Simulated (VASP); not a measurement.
# Sc (Fm-3m) in VASP: further runs, part 2 of 2

VASP 6.6.1. The steps go on from the part before.

### 3 Single point, PBE, non-collinear spin, zero start, spin-orbit coupling

Input file INCAR:

```
SYSTEM = Sc
ALGO = Normal
EDIFF = 1E-6
ENCUT = 520
GGA = PE
GGA_COMPAT = .False.
ISIF = 2
ISMEAR = -1
LASPH = .True.
LCHARG = .False.
LMAXMIX = 4
LORBIT = 11
LORBMOM = .True.
LREAL = .False.
LSORBIT = .True.
LWAVE = .False.
MAGMOM = 0 0 0
NBANDS = 22
NELM = 150
PREC = Accurate
SIGMA = 0.03
```

Input file KPOINTS:

```
k-points
0
Gamma
  13 13 13
  0 0 0
```

Input file POSCAR:

```
Sc
1.0
    0.0000000000      2.3097180993      2.3097180993
    2.3097180993      0.0000000000      2.3097180993
    2.3097180993      2.3097180993      0.0000000000
Sc
1
Direct
    0.0000000000      0.0000000000      0.0000000000
```

Potentials or basis: VASP PAW PBE potentials, release 64 (Sc_sv).

Launch:

```sh
> cat potpaw_PBE.64/Sc_sv/POTCAR > POTCAR
> mpirun -np 1 vasp_ncl > vasp.out
```

OUTCAR:

```text
SYSTEM = Sc
   EDIFF = 1E-6
   ENCUT = 520
   GGA = PE
   ISIF = 2
   ISMEAR = -1
   LASPH = .True.
   LORBIT = 11
   LREAL = .False.
   LSORBIT = .True.
   NELM = 150
   PREC = Accurate

 ion  position               nearest neighbor table
   1  0.000  0.000  0.000-

  LATTYP: Found a face centered cubic cell.
 ALAT       =     4.6194361986

  Lattice vectors:

 A1 = (   0.0000000000,   2.3097180993,   2.3097180993)
 A2 = (   2.3097180993,   0.0000000000,   2.3097180993)
 A3 = (   2.3097180993,   2.3097180993,   0.0000000000)

Analysis of symmetry for initial positions (statically):
=====================================================================
 Subroutine PRICEL returns:
 Original cell was already a primitive cell.

 Routine SETGRP: Setting up the symmetry group for a
 face centered cubic supercell.

 Subroutine GETGRP returns: Found 48 space group operations
 (whereof 48 operations were pure point group operations)
 out of a pool of 48 trial point group operations.

The static configuration has the point symmetry O_h .

Analysis of symmetry for dynamics (positions and initial velocities):
=====================================================================
 Subroutine PRICEL returns:
 Original cell was already a primitive cell.

 Routine SETGRP: Setting up the symmetry group for a
 face centered cubic supercell.

 Subroutine GETGRP returns: Found 48 space group operations
 (whereof 48 operations were pure point group operations)
 out of a pool of 48 trial point group operations.

The dynamic configuration has the point symmetry O_h .

Analysis of structural, dynamic, and magnetic symmetry:
=====================================================================
 Subroutine PRICEL returns:
 Original cell was already a primitive cell.

 Routine SETGRP: Setting up the symmetry group for a
 face centered cubic supercell.

 Subroutine GETGRP returns: Found 48 space group operations
 (whereof 48 operations were pure point group operations)
 out of a pool of 48 trial point group operations.

The overall configuration has the point symmetry O_h .

 Subroutine INISYM returns: Found 48 space group operations
 (whereof 48 operations are pure point group operations),
 and found     1 'primitive' translations

----------------------------------------------------------------------------------------

                                     Primitive cell

  volume of cell :      24.6438

  direct lattice vectors                    reciprocal lattice vectors
     0.000000000  2.309718099  2.309718099    -0.216476634  0.216476634  0.216476634
     2.309718099  0.000000000  2.309718099     0.216476634 -0.216476634  0.216476634
     2.309718099  2.309718099  0.000000000     0.216476634  0.216476634 -0.216476634

  length of vectors
     3.266434661  3.266434661  3.266434661     0.374948529  0.374948529  0.374948529

  position of ions in fractional coordinates (direct lattice)
     0.000000000  0.000000000  0.000000000

  ion indices of the primitive-cell ions
   primitive index   ion index
                 1           1

[... 94 lines left out ...]
  Thomas-Fermi vector in A             =   2.385095
   LORBIT       =     11    0 simple, 1 ext, 2 COOP (PROOUT), +10 PAW based schemes
   GGA     = PE    functional components
   LHFCALC =     F    Hartree Fock is set to
   AEXX    =    0.0000 exact exchange contribution
   IVDW    =     0    specifies the selected vdW correction
   LEPSILON=     F    determine dielectric tensor
   LRPA    =     F    only Hartree local field effects (RPA)
  energy-cutoff  :      520.00
  volume of cell :       24.64
 maximum number of plane-waves:      1352
   NGX = 13   NGY = 13   NGZ = 13

 number of electron      11.0000000 magnetization       0.0000000      0.0000000      0.0000000

 number of electron      10.9999999 magnetization      -0.0000000     -0.0000000     -0.0000000

 number of electron      10.9999999 magnetization       0.0000000     -0.0000000      0.0000000

 number of electron      10.9999999 magnetization      -0.0000000      0.0000000     -0.0000000

 Free energy of the ion-electron system (eV)
  ---------------------------------------------------
  ext. energy  EPLUGINS =         0.00000000
  ---------------------------------------------------
  free energy    TOTEN  =        -6.20746205 eV

  energy without entropy =       -6.20107191  energy(sigma->0) =       -6.20426698

 E-fermi :   3.7432     XC(G=0):  -9.8759

 val. band max:        3.7337430865   @ k =  -0.4615   0.1538   0.0769
 cond. band min:       3.7476698038   @ k =  -0.3077   0.3077   0.0000
 fundamental gap:      0.0139267174
 Fermi energy:         3.7431700392

 k-point     1 :       0.0000    0.0000    0.0000
  band No.  band energies     occupation
      1     -45.6949      1.00000
      2     -45.6949      1.00000
      3     -24.4526      1.00000
      4     -24.4526      1.00000
      5     -23.9418      1.00000
      6     -23.9418      1.00000
[... 589 lines left out ...]
     21      11.0630      0.00000
     22      11.0630      0.00000

 [... further k-points ...]
[... 5 lines left out ...]
  --------------------------------------------------------------------------------------
  -------------------------------------------------------------------------------------
  Total        0.0031813      0.0031813      0.0031813      0.0000000      0.0000000      0.0000000
  in kB        0.2068286      0.2068286      0.2068286      0.0000000      0.0000000      0.0000000
  external PRESSURE =       0.2068286 kB  Pullay stress =       0.0000000 kB

 VOLUME and BASIS-vectors are now :
 -----------------------------------------------------------------------------
  energy-cutoff  :      520.00
  volume of cell :       24.64
      direct lattice vectors                 reciprocal lattice vectors
     0.000000000  2.309718099  2.309718099    -0.216476634  0.216476634  0.216476634
     2.309718099  0.000000000  2.309718099     0.216476634 -0.216476634  0.216476634
     2.309718099  2.309718099  0.000000000     0.216476634  0.216476634 -0.216476634

 POSITION                                       TOTAL-FORCE (eV/Angst)
 -----------------------------------------------------------------------------------
      0.00000      0.00000      0.00000         0.000000     -0.000000      0.000000
 -----------------------------------------------------------------------------------
    total drift:                               -0.000000      0.000000     -0.000000

  FREE ENERGIE OF THE ION-ELECTRON SYSTEM (eV)
  ---------------------------------------------------
  free  energy   TOTEN  =        -6.2074620451 eV

  energy  without entropy=       -6.2010719124  energy(sigma->0) =       -6.20426698

 orbital moment (x)

 # of ion     p       d       tot
 ----------------------------------------
  1        -0.000   0.000   0.000
 ----------------------------------------
           -0.000   0.000   0.000

 orbital moment (y)

 # of ion     p       d       tot
 ----------------------------------------
  1        -0.000  -0.000  -0.000
 ----------------------------------------
           -0.000  -0.000  -0.000

 orbital moment (z)

 # of ion     p       d       tot
 ----------------------------------------
  1         0.000   0.000   0.000
 ----------------------------------------
            0.000   0.000   0.000

 Spin-Orbit-Coupling matrix elements

 Ion:    1  E_soc:     -0.0072678
 l=   1
     0.0000000    -0.0011932    -0.0011932
    -0.0011932     0.0000000    -0.0011932
    -0.0011932    -0.0011932     0.0000000
 l=   2
     0.0000000    -0.0000019     0.0000000    -0.0000019    -0.0000161
    -0.0000019     0.0000000    -0.0000121    -0.0000019    -0.0000040
     0.0000000    -0.0000121     0.0000000    -0.0000121     0.0000000
    -0.0000019    -0.0000019    -0.0000121     0.0000000    -0.0000040
    -0.0000161    -0.0000040     0.0000000    -0.0000040     0.0000000
 l=   3
     0.0000000     0.0000000     0.0000000     0.0000000     0.0000000     0.0000000     0.0000000
     0.0000000     0.0000000     0.0000000     0.0000000     0.0000000     0.0000000     0.0000000
     0.0000000     0.0000000     0.0000000     0.0000000     0.0000000     0.0000000     0.0000000
     0.0000000     0.0000000     0.0000000     0.0000000     0.0000000     0.0000000     0.0000000
     0.0000000     0.0000000     0.0000000     0.0000000     0.0000000     0.0000000     0.0000000
     0.0000000     0.0000000     0.0000000     0.0000000     0.0000000     0.0000000     0.0000000
     0.0000000     0.0000000     0.0000000     0.0000000     0.0000000     0.0000000     0.0000000

 total charge

# of ion       s       p       d       tot
------------------------------------------
    1        2.276   6.097   1.014   9.388

 magnetization (x)

# of ion       s       p       d       tot
------------------------------------------
    1        0.000  -0.000  -0.000   0.000

 magnetization (y)

# of ion       s       p       d       tot
------------------------------------------
    1        0.000  -0.000   0.000   0.000

 magnetization (z)

# of ion       s       p       d       tot
------------------------------------------
    1       -0.000   0.000  -0.000  -0.000
```

stdout:

```text
POSCAR found type information on POSCAR Sc
 POSCAR found :  1 types and       1 ions
 scaLAPACK will be used
 LDA part: xc-table for (Slater+PW92), standard interpolation
 POSCAR, INCAR and KPOINTS ok, starting setup
 FFT: planning ... GRIDC
 FFT: planning ... GRID_SOFT
 FFT: planning ... GRID
 WAVECAR not read
 entering main loop
```

Wall time 27 s (1 thread of Intel Xeon 6975P-C (Granite Rapids), shared host); peak memory 0.23 GiB.

Results:

```
Free energy                                           : -6.2075 eV
Pressure                                              : 0.0 GPa
Net moment                                            : 0.00 μB per cell
Valence electrons inside the program's atomic spheres : Sc 9.39
```

Moments on the atoms (μB; x, y, z):
```
Sc  0.00 0.00 0.00
```
